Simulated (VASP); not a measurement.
# Mg2PbN2 (P-3m1) in VASP: notebook

The runs below take Mg2PbN2 through single point, with PBE.

Everything below comes from runs of VASP 6.6.1. Logs are shortened: lines on timing, memory, paths and dates and some standing lists are left out, and cuts for length are marked.

### 1 The cell of the first run

Symmetry: P-3m1, No. 164, trigonal system. Conventional cell: a = 3.627 Å, b = 3.627 Å, c = 6.435 Å, α = 90.00°, β = 90.00°, γ = 120.00°. Within 3.7 Å of Pb (site symmetry -3m) lie 6 N at 2.84 Å and 6 Mg at 3.13 Å and 6 Pb at 3.63 Å. Within 2.8 Å of Mg (site symmetry 3m) lie 4 N at 2.13 to 2.20 Å and 3 Mg at 2.75 Å. Within 2.9 Å of N (site symmetry 3m) lie 4 Mg at 2.13 to 2.20 Å and 3 Pb at 2.84 Å.

### 2 Single point, PBE

Contents of INCAR:

```
SYSTEM = Mg2PbN2
PREC     = Accurate       ! precision mode
ENCUT    = 600            ! plane-wave cutoff, eV
EDIFF    = 1E-6           ! SCF threshold, eV
ISMEAR   = -1             ! smearing method
SIGMA    = 0.05           ! smearing width, eV
LREAL    = .FALSE.        ! projectors in reciprocal space
LASPH    = .TRUE.         ! aspherical terms in the spheres
NELM     = 120            ! most SCF steps
ALGO     = Normal         ! electronic algorithm
ISIF     = 2              ! what is computed and relaxed
LWAVE    = .FALSE.        ! write WAVECAR
LCHARG   = .FALSE.        ! write CHGCAR
GGA      = PE             ! functional
NBANDS   = 22             ! bands
GGA_COMPAT= .FALSE.
```

Contents of KPOINTS:

```
regular mesh
0
G
  7 7 4
  0 0 0
```

Contents of POSCAR:

```
Mg2PbN2
1.0
    3.6268635271      0.0000000000      0.0000000000
   -1.8134317635      3.1409559505      0.0000000000
    0.0000000000      0.0000000000      6.4345741600
Pb Mg N
1 2 2
Direct
    0.0000000000      0.0000000000      0.5000000000
    0.3333333333      0.6666666667      0.8612240000
    0.6666666667      0.3333333333      0.1387760000
    0.3333333333      0.6666666667      0.2025450000
    0.6666666667      0.3333333333      0.7974550000
```

Potentials or basis: VASP PAW PBE potentials, release 64 (Pb_d, Mg, N).

On the command line:

```console
cat potpaw_PBE.64/Pb_d/POTCAR potpaw_PBE.64/Mg/POTCAR potpaw_PBE.64/N/POTCAR > POTCAR
mpirun -np 1 vasp_std > vasp.out
```

OUTCAR:

```text
SYSTEM = Mg2PbN2
   PREC = Accurate
   ENCUT = 600
   EDIFF = 1E-6
   ISMEAR = -1
   LREAL = .FALSE.
   LASPH = .TRUE.
   NELM = 120
   ISIF = 2
   GGA = PE

 ion  position               nearest neighbor table
   1  0.000  0.000  0.500-   4 2.84   5 2.84   4 2.84   5 2.84   5 2.84   4 2.84   2 3.13   3 3.13
                             2 3.13   3 3.13   2 3.13   3 3.13
   2  0.333  0.667  0.861-   5 2.13   5 2.13   5 2.13   4 2.20   3 2.75   3 2.75   3 2.75   1 3.13
                             1 3.13   1 3.13
   3  0.667  0.333  0.139-   4 2.13   4 2.13   4 2.13   5 2.20   2 2.75   2 2.75   2 2.75   1 3.13
                             1 3.13   1 3.13
   4  0.333  0.667  0.203-   3 2.13   3 2.13   3 2.13   2 2.20   1 2.84   1 2.84   1 2.84
   5  0.667  0.333  0.797-   2 2.13   2 2.13   2 2.13   3 2.20   1 2.84   1 2.84   1 2.84

  LATTYP: Found a hexagonal cell.
 ALAT       =     3.6268635271
 C/A-ratio  =     1.7741428956

  Lattice vectors:

 A1 = (   3.6268635271,   0.0000000000,   0.0000000000)
 A2 = (  -1.8134317635,   3.1409559505,   0.0000000000)
 A3 = (   0.0000000000,   0.0000000000,   6.4345741600)

Analysis of symmetry for initial positions (statically):
=====================================================================
 Subroutine PRICEL returns:
 Original cell was already a primitive cell.

 Routine SETGRP: Setting up the symmetry group for a
 hexagonal supercell.

 Subroutine GETGRP returns: Found 12 space group operations
 (whereof 12 operations were pure point group operations)
 out of a pool of 24 trial point group operations.

The static configuration has the point symmetry D_3d.

Analysis of symmetry for dynamics (positions and initial velocities):
=====================================================================
 Subroutine PRICEL returns:
 Original cell was already a primitive cell.

 Routine SETGRP: Setting up the symmetry group for a
 hexagonal supercell.

 Subroutine GETGRP returns: Found 12 space group operations
 (whereof 12 operations were pure point group operations)
 out of a pool of 24 trial point group operations.

The dynamic configuration has the point symmetry D_3d.

 Subroutine INISYM returns: Found 12 space group operations
 (whereof 12 operations are pure point group operations),
 and found     1 'primitive' translations

----------------------------------------------------------------------------------------

                                     Primitive cell

  volume of cell :      73.3015

  direct lattice vectors                    reciprocal lattice vectors
     3.626863527  0.000000000  0.000000000     0.275720328  0.159187205  0.000000000
    -1.813431763  3.140955950  0.000000000     0.000000000  0.318374411  0.000000000
     0.000000000  0.000000000  6.434574160     0.000000000  0.000000000  0.155410440

  length of vectors
     3.626863527  3.626863527  6.434574160     0.318374411  0.318374411  0.155410440

  position of ions in fractional coordinates (direct lattice)
     0.000000000  0.000000000  0.500000000
     0.333333333  0.666666667  0.861224000
     0.666666667  0.333333333  0.138776000
     0.333333333  0.666666667  0.202545000
     0.666666667  0.333333333  0.797455000

  ion indices of the primitive-cell ions
   primitive index   ion index
                 1           1
                 2           2
                 3           3
                 4           4
                 5           5

----------------------------------------------------------------------------------------

 KPOINTS: regular mesh

Automatic generation of k-mesh.
 Grid dimensions read from file:
 generate k-points for:    7    7    4

 Generating k-lattice:

  Cartesian coordinates                     Fractional coordinates (reciprocal lattice)
     0.039388618  0.022741029  0.000000000     0.142857143  0.000000000  0.000000000
     0.000000000  0.045482059  0.000000000     0.000000000  0.142857143  0.000000000
     0.000000000  0.000000000  0.038852610     0.000000000  0.000000000  0.250000000

  Length of vectors
     0.045482059  0.045482059  0.038852610

  Shift w.r.t. Gamma in fractional coordinates (k-lattice)
     0.000000000  0.000000000  0.000000000

 Subroutine IBZKPT returns following result:
 ===========================================

 Found     28 irreducible k-points:

 Following reciprocal coordinates:
            Coordinates               Weight
  0.000000  0.000000  0.000000      1.000000
  0.142857 -0.000000  0.000000      6.000000
  0.285714 -0.000000  0.000000      6.000000
  0.428571  0.000000  0.000000      6.000000
  0.142857  0.142857  0.000000      6.000000
  0.285714  0.142857  0.000000     12.000000
[... 16 lines left out ...]
  0.285714 -0.000000  0.500000      6.000000
  0.428571  0.000000  0.500000      6.000000
 [... further k-points ...]
   k-points           NKPTS =     28   k-points in BZ     NKDIM =     28   number of bands    NBANDS=     22
   number of dos      NEDOS =    301   number of ions     NIONS =      5
   total plane-waves  NPLWV =  48600
   dimension x,y,z NGX =    30 NGY =   30 NGZ =   54
   dimension x,y,z NGXF=    60 NGYF=   60 NGZF=  108
   ions per type =               1   2   2
   NGX,Y,Z   is equivalent  to a cutoff of  13.75, 13.75, 13.95 a.u.
   NGXF,Y,Z  is equivalent  to a cutoff of  27.50, 27.50, 27.90 a.u.
 SYSTEM =  Mg2PbN2
   PREC   = accura    normal or accurate (medium, high low for compatibility)
   ISTART =      0    job   : 0-new  1-cont  2-samecut
   ICHARG =      2    charge: 1-file 2-atom 10-const
   ISPIN  =      1    spin polarized calculation?
   LNONCOLLINEAR =      F non collinear calculations
   LSORBIT =      F    spin-orbit coupling
   LASPH  =      T    aspherical Exc in radial PAW
   ENCUT  =  600.0 eV  44.10 Ry    6.64 a.u.   7.24  7.24 12.85*2*pi/ulx,y,z
   NELM   =    120;   NELMIN=  2; NELMDL= -5     # of ELM steps
   EDIFF  = 0.1E-05   stopping-criterion for ELM
   LREAL  =      F    real-space projection
   EDIFFG = 0.1E-04   stopping-criterion for IOM
   NSW    =      0    number of steps for IOM
   IBRION =     -1    ionic relax: 0-MD 1-quasi-New 2-CG
   NFREE  =      0    steps in history (QN), initial steepest desc. (CG)
   ISIF   =      2    stress and relaxation
   ISYM   =      2    0-nonsym 1-usesym 2-fastsym
   POTIM  = 0.5000    time-step for ionic-motion
   TEBEG  =    0.0;   TEEND  =   0.0 temperature during run
   PSTRESS=    0.0 pullay stress
   NELECT =      28.0000    total number of electrons
   NUPDOWN=      -1.0000    fix difference up-down
   EMIN   =  10.00;   EMAX   =-10.00  energy-range for DOS
   EFERMI =   0.00;   METHOD = LEGACY
   ISMEAR =    -1;   SIGMA  =   0.05  broadening in eV -4-tet -1-fermi 0-gaus
   EFERMI_NEDOS =   21; number of points for ismear=-14 and -15
   IALGO  =     38    algorithm
   IMIX   =      4    mixing-type and parameters
     AMIX     =   0.40;   BMIX     =  1.00
     AMIX_MAG =   1.60;   BMIX_MAG =  1.00
  volume/ion in A,a.u.               =      14.66        98.93
  Fermi-wavevector in a.u.,A,eV,Ry     =   1.187836  2.244685 19.197206  1.410955
  Thomas-Fermi vector in A             =   2.323979
   LORBIT       =      0    0 simple, 1 ext, 2 COOP (PROOUT), +10 PAW based schemes
   GGA     = PE    functional components
   LHFCALC =     F    Hartree Fock is set to
   AEXX    =    0.0000 exact exchange contribution
   IVDW    =     0    specifies the selected vdW correction
   LEPSILON=     F    determine dielectric tensor
   LRPA    =     F    only Hartree local field effects (RPA)
 non-spin polarized calculation
  energy-cutoff  :      600.00
  volume of cell :       73.30
 maximum number of plane-waves:      2474
 NGX is ok and might be reduce to    30

 number of electron      28.0000003 magnetization

 Free energy of the ion-electron system (eV)
  ---------------------------------------------------
  ext. energy  EPLUGINS =         0.00000000
  ---------------------------------------------------
  free energy    TOTEN  =       -24.08703249 eV

  energy without entropy =      -24.08583262  energy(sigma->0) =      -24.08643256

 E-fermi :   5.8068     XC(G=0): -10.3907

 val. band max:        5.7763512625   @ k =   0.0000   0.0000   0.5000
 cond. band min:       5.9718792621   @ k =   0.4286   0.1429   0.5000
 fundamental gap:      0.1955279996
 Fermi energy:         5.8067922137

 k-point     1 :       0.0000    0.0000    0.0000
  band No.  band energies     occupation
      1     -11.5085      2.00000
      2     -11.5085      2.00000
      3     -11.4679      2.00000
      4     -11.3310      2.00000
      5     -11.3310      2.00000
      6      -8.6042      2.00000
[... 14 lines left out ...]
     21      15.1451      0.00000
     22      15.4365      0.00000

 k-point     2 :       0.1429   -0.0000    0.0000
  band No.  band energies     occupation
      1     -11.5191      2.00000
      2     -11.4756      2.00000
      3     -11.4429      2.00000
      4     -11.3636      2.00000
      5     -11.3345      2.00000
      6      -8.4301      2.00000
[... 14 lines left out ...]
     21      14.9076      0.00000
     22      14.9811      0.00000

 k-point     3 :       0.2857   -0.0000    0.0000
  band No.  band energies     occupation
      1     -11.5495      2.00000
      2     -11.4337      2.00000
      3     -11.4080      2.00000
      4     -11.3821      2.00000
      5     -11.3350      2.00000
      6      -7.9750      2.00000
[... 14 lines left out ...]
     21      14.9535      0.00000
     22      15.1720      0.00000

 k-point     4 :       0.4286    0.0000    0.0000
  band No.  band energies     occupation
      1     -11.5755      2.00000
      2     -11.4857      2.00000
      3     -11.3812      2.00000
      4     -11.3348      2.00000
      5     -11.3067      2.00000
      6      -7.4859      2.00000
[... 14 lines left out ...]
     21      14.5329      0.00000
     22      15.4512      0.00000

 k-point     5 :       0.1429    0.1429    0.0000
  band No.  band energies     occupation
      1     -11.5211      2.00000
      2     -11.4551      2.00000
      3     -11.4093      2.00000
      4     -11.3899      2.00000
      5     -11.3412      2.00000
      6      -8.1133      2.00000
[... 14 lines left out ...]
     21      14.8881      0.00000
     22      15.1267      0.00000

 k-point     6 :       0.2857    0.1429    0.0000
  band No.  band energies     occupation
      1     -11.5328      2.00000
      2     -11.4597      2.00000
      3     -11.4099      2.00000
      4     -11.3652      2.00000
      5     -11.3236      2.00000
      6      -7.6228      2.00000
[... 14 lines left out ...]
     21      14.6958      0.00000
     22      14.9122      0.00000

 k-point     7 :       0.4286    0.1429    0.0000
  band No.  band energies     occupation
      1     -11.5417      2.00000
      2     -11.4807      2.00000
      3     -11.3980      2.00000
      4     -11.3308      2.00000
      5     -11.3280      2.00000
      6      -7.3155      2.00000
[... 324 lines left out ...]
      6      -7.2040      2.00000
[... 14 lines left out ...]
     21      14.4944      0.00000
     22      14.8896      0.00000

 k-point    21 :       0.0000    0.0000    0.5000
  band No.  band energies     occupation
      1     -11.5085      2.00000
      2     -11.5085      2.00000
      3     -11.4660      2.00000
      4     -11.3311      2.00000
      5     -11.3311      2.00000
      6      -8.1396      2.00000
[... 14 lines left out ...]
     21      14.2122      0.00000
     22      14.9908      0.00000

 k-point    22 :       0.1429   -0.0000    0.5000
  band No.  band energies     occupation
      1     -11.5191      2.00000
      2     -11.4756      2.00000
      3     -11.4412      2.00000
      4     -11.3651      2.00000
      5     -11.3346      2.00000
      6      -7.9879      2.00000
[... 14 lines left out ...]
     21      14.6517      0.00000
     22      15.2357      0.00000

 k-point    23 :       0.2857   -0.0000    0.5000
  band No.  band energies     occupation
      1     -11.5494      2.00000
      2     -11.4370      2.00000
      3     -11.4080      2.00000
      4     -11.3808      2.00000
      5     -11.3350      2.00000
      6      -7.6195      2.00000
[... 14 lines left out ...]
     21      13.9223      0.00000
     22      15.1848      0.00000

 k-point    24 :       0.4286    0.0000    0.5000
  band No.  band energies     occupation
      1     -11.5753      2.00000
      2     -11.4893      2.00000
      3     -11.3812      2.00000
      4     -11.3339      2.00000
      5     -11.3067      2.00000
      6      -7.2700      2.00000
[... 14 lines left out ...]
     21      14.0591      0.00000
     22      15.0987      0.00000

 [... further k-points ...]

------------------------ aborting loop because EDIFF is reached ----------------------------------------

  FORCE on cell =-STRESS in cart. coord.  units (eV):
  Direction    XX          YY          ZZ          XY          YZ          ZX
  --------------------------------------------------------------------------------------
  -------------------------------------------------------------------------------------
  Total        0.3317267      0.3317267      1.3876803      0.0000000     -0.0000000     -0.0000000
  in kB        7.2506708      7.2506708     30.3310274      0.0000000     -0.0000000     -0.0000000
  external PRESSURE =      14.9441230 kB  Pullay stress =       0.0000000 kB

 VOLUME and BASIS-vectors are now :
 -----------------------------------------------------------------------------
  energy-cutoff  :      600.00
  volume of cell :       73.30
      direct lattice vectors                 reciprocal lattice vectors
     3.626863527  0.000000000  0.000000000     0.275720328  0.159187205  0.000000000
    -1.813431763  3.140955950  0.000000000     0.000000000  0.318374411  0.000000000
     0.000000000  0.000000000  6.434574160     0.000000000  0.000000000  0.155410440

 POSITION                                       TOTAL-FORCE (eV/Angst)
 -----------------------------------------------------------------------------------
      0.00000      0.00000      3.21729         0.000000      0.000000      0.000000
     -0.00000      2.09397      5.54161         0.000000      0.000000     -0.007378
      1.81343      1.04699      0.89296         0.000000     -0.000000      0.007378
     -0.00000      2.09397      1.30329        -0.000000      0.000000      0.066906
      1.81343      1.04699      5.13128         0.000000     -0.000000     -0.066906
 -----------------------------------------------------------------------------------
    total drift:                               -0.000000     -0.000000      0.000000

  FREE ENERGIE OF THE ION-ELECTRON SYSTEM (eV)
  ---------------------------------------------------
  free  energy   TOTEN  =       -24.0870324885 eV

  energy  without entropy=      -24.0858326232  energy(sigma->0) =      -24.08643256
```

Wall time 35 s (1 thread of Intel Xeon (Emerald Rapids), shared host); peak memory 0.24 GiB.

Results:

| Quantity | Value |
| --- | --- |
| Free energy | -24.0870 eV |
| Pressure | 1.5 GPa |
| Largest force | 0.067 eV/Å |
| Band gap on the k mesh | 0.20 eV (least direct gap 0.22 eV) |

Forces on the atoms (eV/Å):
```
Pb   0.000  0.000  0.000
Mg   0.000  0.000 -0.007
Mg   0.000  0.000  0.007
N    0.000  0.000  0.067
N    0.000  0.000 -0.067
```

Stress tensor (GPa, compression positive):
```
0.73 0.00 0.00
0.00 0.73 0.00
0.00 0.00 3.03
```

Caveat: spin-orbit coupling is left out, which moves the levels of the heavy elements. A k mesh can miss the band edges.

(Continued in part 2 of 2.)

The gap in the log of VASP goes by the Fermi energy; the results here count the filled bands.